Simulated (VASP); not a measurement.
The system is HfN.

```
Hf N
1.0
     0.00000    2.25586    2.25586
     2.25586    0.00000    2.25586
     2.25586    2.25586    0.00000
Hf N
1 1
Direct
  0.00000 0.00000 0.00000
  0.50000 0.50000 0.50000
```

- Program: VASP 6.6.1
- Task: relaxation of cell and atoms
- Functional: PBE
- Potentials or basis: VASP PAW PBE potentials, release 64 (Hf_pv, N)
- Cutoff: 600 eV
- k mesh: 15 × 15 × 15
- Occupations: methfessel-paxton, width 0.1 eV
- Spin: no spin polarisation

At the start: pressure 4.1 GPa; volume 11.48 Å³/atom.

How do energy, volume and symmetry change on relaxing?

Over 3 steps the energy falls by 2.1 meV/atom and the volume is 11.65 Å³/atom (+1.5 %); space group Fm-3m (No. 225, to 0.1 Å) before and after.

The path:
```tsv
step	energy change (eV)	largest force (eV/Å)	pressure (GPa)	volume (Å³)
1	0.0000	0.0000	4.10	22.96
2	0.0103	0.0000	-7.01	23.95
3	-0.0043	0.0000	-0.02	23.30
```

Final structure:
```
Hf N
1.0
     0.00000    2.26700    2.26700
     2.26700    0.00000    2.26700
     2.26700    2.26700    0.00000
Hf N
1 1
Cartesian
  0.0000 0.0000 0.0000
  2.2670 2.2670 2.2670
```

Caveat: an odd number of electrons without spin polarisation forces a metal; a magnetic or distorted state may lie lower.

Time and hardware: the PBE cell relaxation behind this (2 atoms in its input) took 2.9 min of wall time on one MPI rank of virtual AMD Turin. Command: `mpirun -np 1 vasp_std > vasp.out`. The host was shared, so the time is rough.
